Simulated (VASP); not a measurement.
Wanted: the native input for a VASP 6.6.1 run.

```
Task                   : electric field gradients
Functional             : PBEsol
Potentials or basis    : VASP PAW PBE potentials, release 64 (Au)
Cutoff                 : 400 eV
k mesh                 : 14 × 14 × 8
Occupations            : fermi-dirac, width 0.03 eV
Spin                   : no spin polarisation
Dipole correction      : no
Further INCAR settings : ALGO = Normal; EDIFF = 1e-08; NBANDS = 18
```

The structure of Au lies in POSCAR:

```
Au
1.0
    2.8419984422      0.0000000000      0.0000000000
   -1.4209992211      2.4612428485      0.0000000000
    0.0000000000      0.0000000000      4.8800000000
Au
2
Direct
    0.3333333333      0.6666666667      0.7500000000
    0.6666666667      0.3333333333      0.2500000000
```

This isn't the form of Au at room conditions, which is fcc.

This cell differs from its parent crystal: equal xx and yy strain of -2 %.

One way to write it, as run:

INCAR

```
SYSTEM = Au
PREC     = Accurate       ! precision mode
ENCUT    = 400            ! plane-wave cutoff, eV
EDIFF    = 1E-8           ! SCF threshold, eV
ISMEAR   = -1             ! smearing method
SIGMA    = 0.03           ! smearing width, eV
LREAL    = .FALSE.        ! projectors in reciprocal space
LASPH    = .TRUE.         ! aspherical terms in the spheres
NELM     = 120            ! most SCF steps
ALGO     = Normal         ! electronic algorithm
ISIF     = 2              ! what is computed and relaxed
LWAVE    = .FALSE.        ! write WAVECAR
LCHARG   = .FALSE.        ! write CHGCAR
GGA      = PS             ! functional
LEFG     = .TRUE.       
NBANDS   = 18             ! bands
GGA_COMPAT= .FALSE.
```

KPOINTS

```
Automatic mesh
0
G
  14 14 8
  0 0 0
```

Potentials or basis: VASP PAW PBE potentials, release 64 (Au).

Launch:

```console
$ cat potpaw_PBE.64/Au/POTCAR > POTCAR
$ mpirun -np 1 vasp_std > vasp.out
```

Results of the run:

The pressure is -0.3 GPa, the band gap on the k mesh is zero (bands 11 and 12 overlap by 6.59 eV) and the largest electric field gradient by atom is Au +36.7 V/Å².

Caveat: the cell differs from its parent crystal (equal xx and yy strain of -2 %); without QUAD_EFG the Cq values of the log hold for a quadrupole moment of 1 mb, not for the nuclei; the PAW data sets were made with another functional, which shifts forces and pressure a little; spin-orbit coupling is left out, which moves the levels of the heavy elements.

Run time: 34 s on 1 thread of Intel(R) Xeon(R) Processor (Emerald Rapids), with other jobs on the host, peak memory 0.16 GiB.
